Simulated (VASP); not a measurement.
Si4IrPt:

```
Si Ir Pt
1.0
     0.00000    3.67711    3.67711
     3.67711    0.00000    3.67711
     3.67711    3.67711    0.00000
Si Ir Pt
4 1 1
Direct
  0.37500 0.37500 0.87500
  0.37500 0.87500 0.37500
  0.87500 0.37500 0.37500
  0.37500 0.37500 0.37500
  0.00000 0.00000 0.00000
  0.75000 0.75000 0.75000
```

The cell was generated, and may not be a known phase.

```yaml
Program: VASP 6.6.1
Task: relaxation of cell and atoms
Functional: PBE
Potentials_or_basis: VASP PAW PBE potentials, release 64 (Si, Ir, Pt)
Cutoff: 500 eV
k_mesh: 4 × 4 × 4
Occupations: gaussian, width 0.1 eV
Spin: no spin polarisation
```

At the start: pressure -15.7 GPa; volume 16.57 Å³/atom.

Where does the relaxation end?

Over 3 steps the energy falls by 136.8 meV/atom and the volume is 14.23 Å³/atom (-14.1 %); space group F-43m (No. 216, to 0.1 Å) before and after.

The path:
```
step  energy change (eV)  largest force (eV/Å)  pressure (GPa)  volume (Å³)
   1              0.0000                0.1247          -15.71        99.44
   2             -0.4463                0.1767           17.50        77.84
   3             -0.8209                0.0126           -0.10        85.39
```

Final structure:
```yaml
crystal:
  lattice:
    - [0.00000, 3.49510, 3.49510]
    - [3.49510, 0.00000, 3.49510]
    - [3.49510, 3.49510, 0.00000]
  atoms:
    - { symbol: Si, position: [0.37472, 0.37472, 0.87585] }
    - { symbol: Si, position: [0.37472, 0.87585, 0.37472] }
    - { symbol: Si, position: [0.87585, 0.37472, 0.37472] }
    - { symbol: Si, position: [0.37472, 0.37472, 0.37472] }
    - { symbol: Ir, position: [0.00000, 0.00000, 0.00000] }
    - { symbol: Pt, position: [0.75000, 0.75000, 0.75000] }
```

Caveat: the k points lie up to 0.39 Å⁻¹ apart in the final cell, too coarse for converged energies and pressures of a metal; an odd number of electrons without spin polarisation forces a metal; a magnetic or distorted state may lie lower.

The PBE cell relaxation behind this (6 atoms in its input) took 2 min of wall time on one MPI rank of Intel Xeon 8481C. Command: `mpirun -np 1 vasp_std > vasp.out`. The host was shared with other jobs.
